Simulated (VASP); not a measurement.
Wanted: the native input for a VASP 6.6.1 run.

```
Task                   : single point
Functional             : PBEsol
Dispersion             : D3(BJ)
Potentials or basis    : VASP PAW PBE potentials, release 64 (Hf_pv)
Cutoff                 : 400 eV
k mesh                 : 12 × 12 × 1
Occupations            : methfessel-paxton, width 0.1 eV
Spin                   : no spin polarisation
Dipole correction      : yes
Further INCAR settings : ALGO = Normal; EDIFF = 1e-06; NBANDS = 22; NELMDL = -8
```

The structure of Hf lies in POSCAR:

```
Hf
1.0
    3.2404358122      0.0000000000      0.0000000000
   -1.6202179061      2.8062997327      0.0000000000
    0.0000000000      0.0000000000     25.1902564754
Hf
3
Direct
    0.6666666667      0.3333333333      0.2778852215
    0.3333333333      0.6666666667      0.3700325865
    0.6666666667      0.3333333333      0.4655477903
```

One way to write it, as run:

INCAR

```
ALGO = Normal
DIPOL = 0.5 0.5 0.371
EDIFF = 1E-6
ENCUT = 400
GGA = PS
GGA_COMPAT = F
IDIPOL = 3
ISIF = 2
ISMEAR = 1
IVDW = 12
LASPH = T
LCHARG = F
LDIPOL = T
LREAL = F
LWAVE = F
NBANDS = 22
NELM = 120
NELMDL = -8
PREC = Accurate
SIGMA = 0.1
```

KPOINTS

```
k-points
0
Gamma
  12 12 1
```

Potentials or basis: VASP PAW PBE potentials, release 64 (Hf_pv).

Run with:

```console
$ cat potpaw_PBE.64/Hf_pv/POTCAR > POTCAR
$ mpirun -np 1 vasp_std > vasp.out
```

Results of the run:

```
Largest force              : 0.373 eV/Å
Band gap on the k mesh     : zero (bands 15 and 16 overlap by 1.32 eV)
Dispersion energy per atom : -0.306 eV
```

Caveat: the PAW data sets were made with another functional, which shifts forces and pressure a little; spin-orbit coupling is left out, which moves the levels of the heavy elements.

Wall time 3.9 min on 1 thread of Intel Xeon 8481C, on a shared host, peak memory 0.31 GiB.
